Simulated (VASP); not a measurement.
**CdF2: relaxation of cell and atoms with PBE**

Crystal: CdF2.

```
CELL_PARAMETERS angstrom
0.00000 2.74068 2.74068
2.74068 0.00000 2.74068
2.74068 2.74068 0.00000
ATOMIC_POSITIONS crystal
Cd 0.50000 0.50000 0.50000
F 0.25000 0.25000 0.25000
F 0.75000 0.75000 0.75000
```

```json
{
 "Program": "VASP 6.6.1",
 "Task": "relaxation of cell and atoms",
 "Functional": "PBE",
 "Potentials or basis": "VASP PAW PBE potentials, release 64 (Cd, F)",
 "Cutoff": "600 eV",
 "k mesh": "8 × 8 × 8",
 "Occupations": "gaussian, width 0.01 eV",
 "Spin": "no spin polarisation",
 "Dipole correction": "no",
 "Further INCAR settings": "ALGO = Normal; EDIFF = 1e-07; IBRION = 2; EDIFFG = -0.001; NSW = 80; ISIF = 3"
}
```

```json
{
  "Relaxed volume": "13.78 Å³/atom",
  "Relaxed cell": "a = 3.881 Å, b = 3.881 Å, c = 3.881 Å, α = 60.00°, β = 60.00°, γ = 60.00°",
  "Space group after relaxing (to 0.1 Å)": "Fm-3m (No. 225)",
  "Energy gained by relaxing": "0.1 meV/atom",
  "Ionic steps": "3",
  "Pressure after relaxing": "0.0 GPa",
  "Band gap on the k mesh": "2.87 eV (least direct gap 3.44 eV)"
}
```

The path:
| step | energy change (eV) | largest force (eV/Å) | pressure (GPa) | volume (Å³) |
| --- | --- | --- | --- | --- |
| 1 | 0.0000 | 0.0000 | 0.36 | 41.17 |
| 2 | -0.0002 | 0.0000 | -0.06 | 41.36 |
| 3 | -0.0002 | 0.0000 | 0.00 | 41.33 |

Final structure:
```
Cd F
1.0
     0.00000    2.74417    2.74417
     2.74417    0.00000    2.74417
     2.74417    2.74417    0.00000
Cd F
1 2
Direct
  0.50000 0.50000 0.50000
  0.25000 0.25000 0.25000
  0.75000 0.75000 0.75000
```

Levels at points of the mesh, in eV from the valence-band top:
```tsv
k point	band 11	band 12	band 13	band 14	band 15	band 16
(0.00, 0.00, 0.00)	-0.56	-0.56	-0.56	2.87	12.43	12.43
(0.50, 0.00, 0.00)	-1.64	-0.43	-0.43	6.76	8.97	14.02
(0.50, 0.50, 0.00)	-0.40	-0.08	-0.08	7.55	9.35	11.80
```

Wall time 33 s on 1 thread of Intel Xeon 8481C, on a shared host, peak memory 0.2 GiB.

A k mesh can miss the band edges.
